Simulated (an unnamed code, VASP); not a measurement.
# TiAgHg2: VASP beside the unnamed code

```
Ti Ag Hg
1.0
     4.15000    0.00000    0.00000
     0.00000    4.15000    0.00000
     0.00000    0.00000    4.10060
Ti Ag Hg
1 1 2
Cartesian
  2.0750 2.0750 0.0000
  0.0000 0.0000 0.0000
  0.0000 2.0750 2.0503
  2.0750 0.0000 2.0503
```

Change from the starting cell: zz strain of +1 %.

Alike in both runs: task single point; functional PBEsol; k mesh 8 × 8 × 8; occupations fermi-dirac, width 0.03 eV; no spin polarisation.

```csv
,VASP,unnamed code
version,VASP 6.6.1,unnamed code
potentials or method,"VASP PAW PBE potentials, release 64 (Ti_sv, Ag, Hg), cutoff 520 eV","all-electron LAPW, scalar-relativistic"
```

|  | VASP | unnamed code | unnamed code less VASP |
| --- | --- | --- | --- |
| pressure (GPa) | 6.7 | 6.1 | -0.58 |
| traceless stress, the component that is largest in VASP (GPa) | -1.63 | -1.54 | +0.096 |

VASP's potentials were made for PBE, not for PBEsol. The unnamed code ran all-electron here, and VASP with PAW potentials.

Spin-orbit coupling is off throughout.

Cost of the runs:

|  | VASP | unnamed code |
| --- | --- | --- |
| wall time | not given | 158 s |
| run on | 1 core | 1 thread |
| processor | virtual AMD Turin | Arm Neoverse V1 |
| launch command | `mpirun -np 1 vasp_std > vasp.out` | `dft run input.yaml --threads 1 --pin off --max-ram 4096MiB --backend cpu --events-out ev --progress --plain --runs-dir out` |

Each time is that of a single run on a shared host, so it is rough. A time includes anything else that the run computed. The unnamed code was a development build. These times show the scale of the cost.
